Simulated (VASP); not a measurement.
# K (Pm-3m) in VASP: a series of runs, part 2 of 2

VASP 6.6.1. Earlier steps stand in the parts before.

## Step 4: Single point, PBEsol

This run uses another cell than the first one, of 75.75 Å³/atom.

INCAR

```
ALGO = Normal
EDIFF = 1E-7
ENCUT = 520
GGA = PS
ISIF = 2
ISMEAR = 1
LASPH = T
LCHARG = F
LREAL = F
LWAVE = F
NBANDS = 10
NELM = 80
PREC = Accurate
SIGMA = 0.05
```

KPOINTS

```
k-points
0
Gamma
  10 10 10
```

POSCAR

```
K
1.0
    4.2311457271      0.0000000000      0.0000000000
    0.0000000000      4.2311457271      0.0000000000
    0.0000000000      0.0000000000      4.2311457271
K
1
Direct
    0.0000000000      0.0000000000      0.0000000000
```

Potentials or basis: VASP PAW PBE potentials, release 64 (K_sv).

Command:

```
cat potpaw_PBE.64/K_sv/POTCAR > POTCAR
mpirun -np 1 vasp_std > vasp.out
```

OUTCAR:

```text
EDIFF = 1E-7
   ENCUT = 520
   GGA = PS
   ISIF = 2
   ISMEAR = 1
   LASPH = T
   LREAL = F
   NELM = 80
   PREC = Accurate

 ion  position               nearest neighbor table
   1  0.000  0.000  0.000-

  LATTYP: Found a simple cubic cell.
 ALAT       =     4.2311457271

  Lattice vectors:

 A1 = (   4.2311457271,   0.0000000000,   0.0000000000)
 A2 = (   0.0000000000,   4.2311457271,   0.0000000000)
 A3 = (   0.0000000000,   0.0000000000,   4.2311457271)

Analysis of symmetry for initial positions (statically):
=====================================================================
 Subroutine PRICEL returns:
 Original cell was already a primitive cell.

 Routine SETGRP: Setting up the symmetry group for a
 simple cubic supercell.

 Subroutine GETGRP returns: Found 48 space group operations
 (whereof 48 operations were pure point group operations)
 out of a pool of 48 trial point group operations.

The static configuration has the point symmetry O_h .

Analysis of symmetry for dynamics (positions and initial velocities):
=====================================================================
 Subroutine PRICEL returns:
 Original cell was already a primitive cell.

 Routine SETGRP: Setting up the symmetry group for a
 simple cubic supercell.

 Subroutine GETGRP returns: Found 48 space group operations
 (whereof 48 operations were pure point group operations)
 out of a pool of 48 trial point group operations.

The dynamic configuration has the point symmetry O_h .

 Subroutine INISYM returns: Found 48 space group operations
 (whereof 48 operations are pure point group operations),
 and found     1 'primitive' translations

----------------------------------------------------------------------------------------

                                     Primitive cell

  volume of cell :      75.7485

  direct lattice vectors                    reciprocal lattice vectors
     4.231145727  0.000000000  0.000000000     0.236342604  0.000000000  0.000000000
     0.000000000  4.231145727  0.000000000     0.000000000  0.236342604  0.000000000
     0.000000000  0.000000000  4.231145727     0.000000000  0.000000000  0.236342604

  length of vectors
     4.231145727  4.231145727  4.231145727     0.236342604  0.236342604  0.236342604

  position of ions in fractional coordinates (direct lattice)
     0.000000000  0.000000000  0.000000000

  ion indices of the primitive-cell ions
   primitive index   ion index
                 1           1

----------------------------------------------------------------------------------------

 KPOINTS: k-points

Automatic generation of k-mesh.
 Grid dimensions read from file:
 generate k-points for:   10   10   10

 Generating k-lattice:

  Cartesian coordinates                     Fractional coordinates (reciprocal lattice)
     0.023634260  0.000000000  0.000000000     0.100000000  0.000000000  0.000000000
     0.000000000  0.023634260  0.000000000     0.000000000  0.100000000  0.000000000
     0.000000000  0.000000000  0.023634260     0.000000000  0.000000000  0.100000000

  Length of vectors
     0.023634260  0.023634260  0.023634260

  Shift w.r.t. Gamma in fractional coordinates (k-lattice)
     0.000000000  0.000000000  0.000000000

 Subroutine IBZKPT returns following result:
 ===========================================

 Found     56 irreducible k-points:

 Following reciprocal coordinates:
            Coordinates               Weight
  0.000000  0.000000  0.000000      1.000000
  0.100000  0.000000  0.000000      6.000000
  0.200000  0.000000  0.000000      6.000000
  0.300000  0.000000  0.000000      6.000000
  0.400000  0.000000  0.000000      6.000000
  0.500000  0.000000  0.000000      3.000000
[... 16 lines left out ...]
  0.200000  0.100000  0.100000     24.000000
  0.300000  0.100000  0.100000     24.000000
 [... further k-points ...]
   k-points           NKPTS =     56   k-points in BZ     NKDIM =     56   number of bands    NBANDS=     10
   number of dos      NEDOS =    301   number of ions     NIONS =      1
   total plane-waves  NPLWV =  32768
   dimension x,y,z NGX =    32 NGY =   32 NGZ =   32
   dimension x,y,z NGXF=    64 NGYF=   64 NGZF=   64
   ions per type =               1
   NGX,Y,Z   is equivalent  to a cutoff of  12.57, 12.57, 12.57 a.u.
   NGXF,Y,Z  is equivalent  to a cutoff of  25.15, 25.15, 25.15 a.u.
 SYSTEM =  unknown system
   PREC   = accura    normal or accurate (medium, high low for compatibility)
   ISTART =      0    job   : 0-new  1-cont  2-samecut
   ICHARG =      2    charge: 1-file 2-atom 10-const
   ISPIN  =      1    spin polarized calculation?
   LNONCOLLINEAR =      F non collinear calculations
   LSORBIT =      F    spin-orbit coupling
   LASPH  =      T    aspherical Exc in radial PAW
   ENCUT  =  520.0 eV  38.22 Ry    6.18 a.u.   7.87  7.87  7.87*2*pi/ulx,y,z
   NELM   =     80;   NELMIN=  2; NELMDL= -5     # of ELM steps
   EDIFF  = 0.1E-06   stopping-criterion for ELM
   LREAL  =      F    real-space projection
   EDIFFG = 0.1E-05   stopping-criterion for IOM
   NSW    =      0    number of steps for IOM
   IBRION =     -1    ionic relax: 0-MD 1-quasi-New 2-CG
   NFREE  =      0    steps in history (QN), initial steepest desc. (CG)
   ISIF   =      2    stress and relaxation
   ISYM   =      2    0-nonsym 1-usesym 2-fastsym
   POTIM  = 0.5000    time-step for ionic-motion
   TEBEG  =    0.0;   TEEND  =   0.0 temperature during run
   PSTRESS=    0.0 pullay stress
   NELECT =       9.0000    total number of electrons
   NUPDOWN=      -1.0000    fix difference up-down
   EMIN   =  10.00;   EMAX   =-10.00  energy-range for DOS
   EFERMI =   0.00;   METHOD = LEGACY
   ISMEAR =     1;   SIGMA  =   0.05  broadening in eV -4-tet -1-fermi 0-gaus
   EFERMI_NEDOS =   21; number of points for ismear=-14 and -15
   IALGO  =     38    algorithm
   IMIX   =      4    mixing-type and parameters
     AMIX     =   0.40;   BMIX     =  1.00
     AMIX_MAG =   1.60;   BMIX_MAG =  1.00
  volume/ion in A,a.u.               =      75.75       511.18
  Fermi-wavevector in a.u.,A,eV,Ry     =   0.804818  1.520886  8.812929  0.647732
  Thomas-Fermi vector in A             =   1.912946
   LORBIT       =      0    0 simple, 1 ext, 2 COOP (PROOUT), +10 PAW based schemes
   GGA     = PS    functional components
   LHFCALC =     F    Hartree Fock is set to
   AEXX    =    0.0000 exact exchange contribution
   IVDW    =     0    specifies the selected vdW correction
   LEPSILON=     F    determine dielectric tensor
   LRPA    =     F    only Hartree local field effects (RPA)
 non-spin polarized calculation
 Methfessel and Paxton  Order N= 1 SIGMA  =   0.05
  energy-cutoff  :      520.00
  volume of cell :       75.75
 maximum number of plane-waves:      2058
 NGX is ok and might be reduce to    32

 number of electron       8.9999997 magnetization

 Free energy of the ion-electron system (eV)
  ---------------------------------------------------
  ext. energy  EPLUGINS =         0.00000000
  ---------------------------------------------------
  free energy    TOTEN  =        -1.02571065 eV

  energy without entropy =       -1.02559719  energy(sigma->0) =       -1.02567283

 E-fermi :  -0.1491     XC(G=0):  -5.6180

 val. band max:       -0.2108912599   @ k =   0.4000   0.2000   0.2000
 cond. band min:      -0.1402686411   @ k =   0.4000   0.3000   0.0000
 fundamental gap:      0.0706226188
 Fermi energy:        -0.1490891567

 k-point     1 :       0.0000    0.0000    0.0000
  band No.  band energies     occupation
      1     -32.3849      2.00000
      2     -15.8807      2.00000
      3     -15.8807      2.00000
      4     -15.8807      2.00000
      5      -2.3281      2.00000
      6       2.6905      0.00000
      7       2.6905      0.00000
      8       6.0798      0.00000
      9       6.0800      0.00000
     10       6.1218      0.00000
[... 287 lines left out ...]
 k-point    24 :       0.3000    0.1000    0.1000
  band No.  band energies     occupation
      1     -32.3804      2.00000
      2     -15.9454      2.00000
      3     -15.8842      2.00000
      4     -15.8834      2.00000
      5      -1.3067      2.00000
      6       1.6756      0.00000
      7       3.0017      0.00000
      8       4.4387      0.00000
      9       4.5845      0.00000
     10       5.7086      0.00000

 [... further k-points ...]

------------------------ aborting loop because EDIFF is reached ----------------------------------------

  FORCE on cell =-STRESS in cart. coord.  units (eV):
  Direction    XX          YY          ZZ          XY          YZ          ZX
  --------------------------------------------------------------------------------------
  -------------------------------------------------------------------------------------
  Total       -0.0016470     -0.0016470     -0.0016470      0.0000000     -0.0000000      0.0000000
  in kB       -0.0348369     -0.0348369     -0.0348369      0.0000000     -0.0000000      0.0000000
  external PRESSURE =      -0.0348369 kB  Pullay stress =       0.0000000 kB

 VOLUME and BASIS-vectors are now :
 -----------------------------------------------------------------------------
  energy-cutoff  :      520.00
  volume of cell :       75.75
      direct lattice vectors                 reciprocal lattice vectors
     4.231145727  0.000000000  0.000000000     0.236342604  0.000000000  0.000000000
     0.000000000  4.231145727  0.000000000     0.000000000  0.236342604  0.000000000
     0.000000000  0.000000000  4.231145727     0.000000000  0.000000000  0.236342604

 POSITION                                       TOTAL-FORCE (eV/Angst)
 -----------------------------------------------------------------------------------
      0.00000      0.00000      0.00000         0.000000      0.000000      0.000000
 -----------------------------------------------------------------------------------
    total drift:                                0.000000      0.000000      0.000000

  FREE ENERGIE OF THE ION-ELECTRON SYSTEM (eV)
  ---------------------------------------------------
  free  energy   TOTEN  =        -1.0257106532 eV

  energy  without entropy=       -1.0255971894  energy(sigma->0) =       -1.02567283
```

Run time: 19 s. Hardware: 1 thread of Intel Xeon 8481C, shared host; peak memory 0.19 GiB.

What came out:

| Quantity | Value |
| --- | --- |
| Free energy | -1.0257 eV |
| Pressure | 0.0 GPa |
| Band gap on the k mesh | zero (an odd number of electrons rules out a gap without spin polarisation) |

Caveat: the PAW data sets were made with another functional, which shifts forces and pressure a little.

## Step 5: Single point, PBEsol

This run uses another cell than the first one, of 42.47 Å³/atom.

INCAR

```
PREC = Accurate
ENCUT = 520
EDIFF = 1E-6
ISMEAR = 1
SIGMA = 0.05
LREAL = F
LASPH = T
NELM = 60
ALGO = Normal
ISIF = 2
LWAVE = F
LCHARG = F
GGA = PS
NBANDS = 10
```

KPOINTS

```
Automatic mesh
0
Gamma
  10 10 10
```

POSCAR

```
K
1.0
    3.4888654707      0.0000000000      0.0000000000
    0.0000000000      3.4888654707      0.0000000000
    0.0000000000      0.0000000000      3.4888654707
K
1
Direct
    0.0000000000      0.0000000000      0.0000000000
```

Command:

```
cat potpaw_PBE.64/K_sv/POTCAR > POTCAR
mpirun -np 1 vasp_std > vasp.out
```

Run time: 14 s. Hardware: 1 thread of Intel Xeon 8481C, shared host; peak memory 0.16 GiB.

It converged, with:

| Item | Value |
| --- | --- |
| Free energy | -0.6967 eV |
| Pressure | 5.0 GPa |
| Band gap on the k mesh | zero (an odd number of electrons rules out a gap without spin polarisation) |

Levels at points of the mesh, in eV from the Fermi level:
```csv
k point,band 1,band 2,band 3,band 4,band 5,band 6,band 7,band 8
"(0.00, 0.00, 0.00)",-32.25,-15.54,-15.54,-15.54,-2.99,2.64,2.64,7.66
"(0.50, 0.00, 0.00)",-32.20,-16.11,-15.49,-15.49,0.12,0.36,3.49,5.32
"(0.50, 0.50, 0.00)",-32.14,-16.02,-16.02,-15.44,0.25,2.87,3.70,3.70
"(0.50, 0.50, 0.50)",-32.09,-15.93,-15.93,-15.93,1.88,1.88,1.88,5.21
```

Caveat: the cell stands under pressure; the PAW data sets were made with another functional, which shifts forces and pressure a little.

## Step 6: The runs side by side

| task | cell | cutoff (eV) | gap on the mesh (eV) | pressure (GPa) |
| --- | --- | --- | --- | --- |
| relaxation of cell and atoms | relaxed to 10 GPa from a = 4.280 Å, 1 atom | 600 | none | 9.9 |
| single point | a = 2.867 Å, 1 atom | 520 | none | 20.3 |
| single point | a = 4.231 Å, 1 atom | 520 | none | 0.0 |
| single point | a = 3.489 Å, 1 atom | 520 | none | 5.0 |

Alike in all rows: level PBEsol; potentials or basis VASP PAW PBE potentials, release 64 (K_sv); no spin polarisation; k mesh 10 × 10 × 10; smearing methfessel-paxton 0.05 eV.

Caveats: the PAW data sets were made with another functional, which shifts forces and pressure a little; the cell stands under pressure (at least some runs); the cell is relaxed towards a set pressure, so the run minimises the enthalpy, not the energy (at least some runs); the volume moved by over 15 % at a fixed basis, so the end points are rough (at least some runs).

Absolute energies hang on the potentials; compare differences alone.

The gap in the log of VASP goes by the Fermi energy; the results here count the filled bands.